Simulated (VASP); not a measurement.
Runs of VASP 6.6.1 on Ba. The structure is that of space group Pm-3m (No. 221), or close to it. The cells are those of the table. This isn't the form of Ba at room conditions, which is bcc.

| level | potentials or basis | cell | k mesh | gap on the mesh (eV) | pressure (GPa) |
| --- | --- | --- | --- | --- | --- |
| PBEsol | VASP PAW PBE potentials, release 64 (Ba_sv) | a = 4.016 Å, 1 atom | 12 × 12 × 12 | none | (a) |
| PBEsol+D3(BJ) | VASP PAW PBE potentials, release 64 (Ba_sv) | a = 4.049 Å, 1 atom | 12 × 12 × 12 | none | -1.6 |
| LDA | VASP PAW LDA potentials, release 64 (Ba_sv) | a = 4.108 Å, 1 atom | 12 × 12 × 12 | none | -1.6 |
| PBEsol | VASP PAW PBE potentials, release 64 (Ba_sv) | a = 4.104, b = 3.869, c = 3.869 Å, 1 atom | 10 × 10 × 10 | none | -0.5 |

Alike in all rows: task single point; no spin polarisation; cutoff (eV) 500; smearing gaussian 0.1 eV.

Q: Estimate the missing entries.

A: (a) -0.9.

Caveats: spin-orbit coupling is left out, which moves the levels of the heavy elements; the PAW data sets were made with another functional, which shifts forces and pressure a little (at least some runs); three body term missing (at least some runs).

A k mesh can miss the band edges, and the runs leave out spin-orbit coupling on Ba.

A gap of «none» marks levels without a gap at the run's occupations.

Wall time of the runs: PBEsol+D3(BJ) single point, 17 s; LDA single point, 26 s; PBEsol single point (2 runs), 38 to 44 s each. They ran on one MPI rank of Intel Xeon (Emerald Rapids) or Intel Xeon 8481C. Launch command: `mpirun -np 1 vasp_std > vasp.out`. The times give a sense of scale, and aren't a controlled comparison. The hosts were shared, so the times are rough.
